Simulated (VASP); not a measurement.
Input of a VASP 6.6.1 run:

The input INCAR:

```
ALGO     = Normal         # electronic algorithm
DIPOL    = 0.5 0.5 0.533
EDIFF    = 1E-6           # SCF threshold, eV
ENCUT    = 520            # plane-wave cutoff, eV
GGA      = PE             # functional
GGA_COMPAT= False        
IDIPOL   = 3            
ISIF     = 2              # what is computed and relaxed
ISMEAR   = 0              # smearing method
IVDW     = 12             # dispersion correction
LASPH    = True           # aspherical terms in the spheres
LCHARG   = False          # write CHGCAR
LDIPOL   = True         
LREAL    = False          # projectors in reciprocal space
LWAVE    = False          # write WAVECAR
NBANDS   = 52             # bands
NELM     = 120            # most SCF steps
NELMDL   = -8           
PREC     = Accurate       # precision mode
SIGMA    = 0.05           # smearing width, eV
```

KPOINTS

```
k-points
0
Gamma
  7 5 1
```

POSCAR

```
Ga2P2N
1.0
    3.8540855100      0.0000000000      0.0000000000
    0.0000000000      5.4505000000      0.0000000000
    0.0000000000      0.0000000000     24.6011280734
Ga P N
4 4 2
Direct
    0.5000000000      0.5000000000      0.3658368825
    0.0000000000      0.0000000000      0.4441683560
    0.5000000000      0.5015991971      0.5263048442
    0.0000000000     -0.0626528750      0.5855998220
    0.0000000000      0.2500000000      0.3658368825
    0.5000000000      0.7500000000      0.4441683560
    0.0000000000      0.2545407607      0.5230311487
    0.5000000000      0.7236888751      0.6092839437
    0.5000000000      0.2356226781      0.7111757754
    0.5000000000      0.3064043267      0.7531587652
```

Potentials or basis: VASP PAW PBE potentials, release 64 (Ga_d, P, N).

Launch:

```bash
$ cat potpaw_PBE.64/Ga_d/POTCAR potpaw_PBE.64/P/POTCAR potpaw_PBE.64/N/POTCAR > POTCAR
$ mpirun -np 1 vasp_std > vasp.out
```

What does it give for the band gap on the k mesh?

0.90 eV (least direct gap 1.09 eV).

Estimate the dispersion energy per atom.

-0.192 eV.

Estimate the largest force.

1.837 eV/Å.

Forces in eV/Å, atoms in the order of the input:
```
Ga   0.000 -1.168  1.418
Ga   0.000  0.357  0.134
Ga   0.000 -0.002 -0.002
Ga   0.000 -0.002  0.003
P    0.000  0.328 -1.376
P    0.000  0.478 -0.179
P    0.000  0.000  0.003
P    0.000  0.009  0.000
N    0.000 -0.600 -1.599
N    0.000  0.599  1.598
```

Caveat: the standard files for N, O and F lose accuracy on very short bonds.

Run time: the PBE+D3(BJ) single point behind this (10 atoms in its input) took 12 min of wall time on one MPI rank of virtual AMD Turin. The host was shared, so the time is rough.
